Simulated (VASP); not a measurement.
A run of VASP 6.6.1 is set up as follows.

INCAR

```
ALGO = Normal
EDIFF = 1E-7
EDIFFG = -0.01
ENCUT = 700
GGA = PE
GGA_COMPAT = False
IBRION = 2
ISIF = 3
ISMEAR = 0
ISPIN = 2
LASPH = True
LCHARG = False
LDAU = True
LDAUJ = 0 0
LDAUL = 2 -1
LDAUPRINT = 1
LDAUTYPE = 2
LDAUU = 3.32 0
LMAXMIX = 4
LORBIT = 11
LREAL = False
LWAVE = False
MAGMOM = 2.88 0.32
NELM = 200
NELMIN = 4
NSW = 100
PREC = Accurate
SIGMA = 0.02
```

KPOINTS

```
k-points
0
Gamma
  10 10 10
```

Contents of POSCAR:

```
CoO
1.0
    2.6602456836      0.0000000000      0.0000000000
    0.0000000000      2.6602456836      0.0000000000
    0.0000000000      0.0000000000      2.6602456836
Co O
1 1
Direct
    0.0000000000      0.0000000000      0.0000000000
    0.5000000000      0.5000000000      0.5000000000
```

Potentials or basis: VASP PAW PBE potentials, release 64 (Co_sv, O).

Run with:

```bash
$ cat potpaw_PBE.64/Co_sv/POTCAR potpaw_PBE.64/O/POTCAR > POTCAR
$ mpirun -np 1 vasp_std > vasp.out
```

(1) What does it give for the relaxed volume?

(2) Estimate the band gap on the k mesh.

(3) Estimate the relaxed cell.

Results:

(1) 9.29 Å³/atom.

(2) 1.03 eV (least direct gap 1.79 eV).

(3) a = 2.648 Å, b = 2.648 Å, c = 2.648 Å, α = 90.00°, β = 90.00°, γ = 90.00°.

Caveat: a cell with one magnetic atom can't hold antiferromagnetic order, which such compounds often take.

Timing: the PBE+U cell relaxation behind this (2 atoms in its input) needed 2.5 min of wall time on one MPI rank of Intel Xeon Platinum 8259CL (Skylake/Cascade Lake). The host was shared with other jobs, which can slow a run.
